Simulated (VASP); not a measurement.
# GeCl2 (P6_3/mmc) in VASP: further runs, part 2 of 2

VASP 6.6.1. The steps go on from the part before.

## 5. Relaxation of cell and atoms, PBE+D3(BJ)

Contents of INCAR:

```
SYSTEM = GeCl2
  PREC = Accurate
  ENCUT = 600
  EDIFF = 1E-6
  ISMEAR = 0
  SIGMA = 0.1
  LREAL = .False.
  LASPH = .True.
  NELM = 80
  ALGO = Normal
  ISIF = 3
  LWAVE = .False.
  LCHARG = .False.
  GGA = PE
  IVDW = 12
  IBRION = 2
  NSW = 90
  EDIFFG = -0.04
```

Contents of KPOINTS:

```
regular mesh
0
Gamma
  6 6 2
  0 0 0
```

Contents of POSCAR:

```
GeCl2
1.0
    3.5399982200      0.0000000000      0.0000000000
   -1.7699991100      3.0657283900      0.0000000000
    0.0000000000      0.0000000000     11.7599999700
Ge Cl
2 4
Direct
    0.0000000000      0.0000000000      0.0000000000
    0.0000000000      0.0000000000      0.5000000000
    0.6666666700      0.3333333300      0.1237244900
    0.3333333300      0.6666666700      0.8762755100
    0.6666666700      0.3333333300      0.3762755100
    0.3333333300      0.6666666700      0.6237244900
```

On the command line:

```bash
cat potpaw_PBE.64/Ge_d/POTCAR potpaw_PBE.64/Cl/POTCAR > POTCAR
mpirun -np 1 vasp_std > vasp.out
```

It took 12 min on 1 thread of Intel Xeon 8259CL, shared host; peak memory 0.31 GiB.

Results (log left out):

```yaml
Free_energy: -21.9990 eV
Relaxed_volume: 28.38 Å³/atom
Relaxed_cell: a = 3.887 Å, b = 3.887 Å, c = 13.016 Å, α = 90.00°, β = 90.00°, γ = 120.00°
Space_group_after_relaxing_to_0.1_Å: P6_3/mmc (No. 194)
Energy_gained_by_relaxing: 209.0 meV/atom
Ionic_steps: 8
Pressure_after_relaxing: 0.0 GPa
Band_gap_on_the_k_mesh: 2.53 eV (least direct gap 2.83 eV)
Dispersion_energy_per_atom: -0.181 eV
```

Stress tensor (GPa, compression positive):
```
-0.12  0.00  0.00
 0.00 -0.12  0.00
 0.00  0.00  0.18
```

The path:
```tsv
step	energy change (eV)	largest force (eV/Å)	pressure (GPa)	volume (Å³)
1	0.0000	0.9512	14.23	127.63
2	-1.0624	0.7573	-1.59	165.80
3	-1.0899	0.5275	0.39	156.43
4	-1.1390	0.4305	0.26	158.43
5	-1.2295	0.1865	0.05	164.52
6	-1.2296	0.1677	0.04	177.17
7	-1.2536	0.0300	0.00	171.40
8	-1.2542	0.0000	-0.02	170.30
```

Final structure:
```xyz
6
Lattice="3.8869 0.0000 0.0000 -1.9434 3.3661 0.0000 0.0000 0.0000 13.0163" Properties=species:S:1:pos:R:3 pbc="T T T"
Ge    0.0000    0.0000    0.0000
Ge    0.0000    0.0000    6.5082
Cl    1.9434    1.1220    1.4852
Cl    0.0000    2.2441   11.5311
Cl    1.9434    1.1220    5.0230
Cl    0.0000    2.2441    7.9934
```

Levels at points of the mesh, in eV from the valence-band top:
```tsv
k point	band 25	band 26	band 27	band 28	band 29	band 30	band 31	band 32
(0.00, 0.00, 0.00)	-1.76	-1.43	-0.99	-0.30	2.53	2.69	4.01	4.01
(0.50, 0.00, 0.00)	-1.76	-1.51	-0.74	-0.51	3.42	3.79	4.71	4.84
(0.00, 0.00, 0.50)	-1.79	-1.79	-0.54	-0.54	2.61	2.61	4.03	4.03
(0.50, 0.00, 0.50)	-1.77	-1.77	-0.62	-0.62	3.61	3.61	4.77	4.77
```

Caveat: the volume moved by over 15 % at a fixed basis, so the end points are rough.

## 6. Relaxation of cell and atoms, PBE+D3(BJ)

This run uses another cell than the first one, of 28.60 Å³/atom.

Contents of INCAR:

```
SYSTEM = GeCl2
PREC = Accurate ; ENCUT = 600
EDIFF = 1E-6 ; ISMEAR = 0
SIGMA = 0.02 ; LREAL = .FALSE.
LASPH = .TRUE. ; NELM = 60
ALGO = Normal ; ISIF = 3
LWAVE = .FALSE. ; LCHARG = .FALSE.
GGA = PE ; IVDW = 12
IBRION = 2 ; NSW = 100
EDIFFG = -0.01
```

Contents of KPOINTS:

```
regular mesh
0
G
  9 9 2
  0 0 0
```

Contents of POSCAR:

```
GeCl2
1.0
    3.8771511919      0.0000000000      0.0000000000
   -1.9385755960      3.3577114265      0.0000000000
    0.0000000000      0.0000000000     13.1836837287
Ge Cl
2 4
Direct
    0.0000000000      0.0000000000      0.0000000000
    0.0000000000      0.0000000000      0.5000000000
    0.6666666667      0.3333333333      0.1133486285
    0.3333333333      0.6666666667      0.8866513715
    0.6666666667      0.3333333333      0.3866513715
    0.3333333333      0.6666666667      0.6133486285
```

Potentials or basis: VASP PAW PBE potentials, release 64 (Ge_d, Cl).

On the command line:

```bash
cat potpaw_PBE.64/Ge_d/POTCAR potpaw_PBE.64/Cl/POTCAR > POTCAR
mpirun -np 1 vasp_std > vasp.out
```

It took 3.4 min on 1 thread of Intel Xeon 8259CL, shared host; peak memory 0.41 GiB.

It converged, with:

```
Free energy                : -22.0135 eV
Pressure after relaxing    : 0.0 GPa
Band gap on the k mesh     : 2.58 eV (least direct gap 2.87 eV)
Dispersion energy per atom : -0.180 eV
```

Forces in eV/Å, atoms in the order of the input:
```
Ge   0.000  0.000  0.000
Ge   0.000  0.000  0.000
Cl   0.000  0.000 -0.002
Cl   0.000  0.000  0.002
Cl   0.000  0.000  0.002
Cl   0.000  0.000 -0.002
```

Final structure:
```xyz
6
Lattice="3.8772 0.0000 0.0000 -1.9386 3.3577 0.0000 0.0000 0.0000 13.1837" Properties=species:S:1:pos:R:3 pbc="T T T"
Ge    0.0000    0.0000    0.0000
Ge    0.0000    0.0000    6.5918
Cl    1.9386    1.1192    1.4944
Cl    0.0000    2.2385   11.6893
Cl    1.9386    1.1192    5.0975
Cl    0.0000    2.2385    8.0862
```

Levels at points of the mesh, in eV from the valence-band top:
```csv
k point,band 26,band 27,band 28,band 29,band 30,band 31
"(0.00, 0.00, 0.00)",-1.47,-0.93,-0.29,2.58,2.72,4.05
"(0.00, 0.00, 0.50)",-1.75,-0.52,-0.52,2.65,2.65,4.07
```

Caveat: the relaxation stopped at its first step, so nothing moved; an odd mesh through Γ misses points on the zone boundary, where band edges can lie.

## 7. Summary

```tsv
task	cell	k mesh	cutoff (eV)	smearing	gap on the mesh (eV)	pressure (GPa)
single point	a = 3.540, b = 3.540, c = 11.760 Å, angles 90.0, 90.0, 120.0°, 6 atoms, atomic positions A	6 × 6 × 2	520	gaussian 0.1 eV	2.01	14.2
single point	a = 3.877, b = 3.877, c = 13.184 Å, angles 90.0, 90.0, 120.0°, 6 atoms, atomic positions B	6 × 6 × 2	520	gaussian 0.1 eV	2.58	0.0
single point	a = 3.877, b = 3.877, c = 13.184 Å, angles 90.0, 90.0, 120.0°, 6 atoms, atomic positions B	9 × 9 × 2	520	gaussian 0.02 eV	2.58	0.0
relaxation of cell and atoms	relaxed from a = 3.540, b = 3.540, c = 11.760 Å, angles 90.0, 90.0, 120.0°, 6 atoms, atomic positions A	6 × 6 × 2	600	gaussian 0.1 eV	2.53	0.0
relaxation of cell and atoms	relaxed from a = 3.877, b = 3.877, c = 13.184 Å, angles 90.0, 90.0, 120.0°, 6 atoms, atomic positions B	9 × 9 × 2	600	gaussian 0.02 eV	2.58	0.0
```

Alike in all rows: level PBE+D3(BJ); potentials or basis VASP PAW PBE potentials, release 64 (Ge_d, Cl); no spin polarisation.

Caveats: an odd mesh through Γ misses points on the zone boundary, where band edges can lie (at least some runs); the cell stands under pressure (at least some runs); the volume moved by over 15 % at a fixed basis, so the end points are rough (at least some runs); the relaxation stopped at its first step, so nothing moved (at least some runs).

Absolute energies hang on the potentials; compare differences alone.
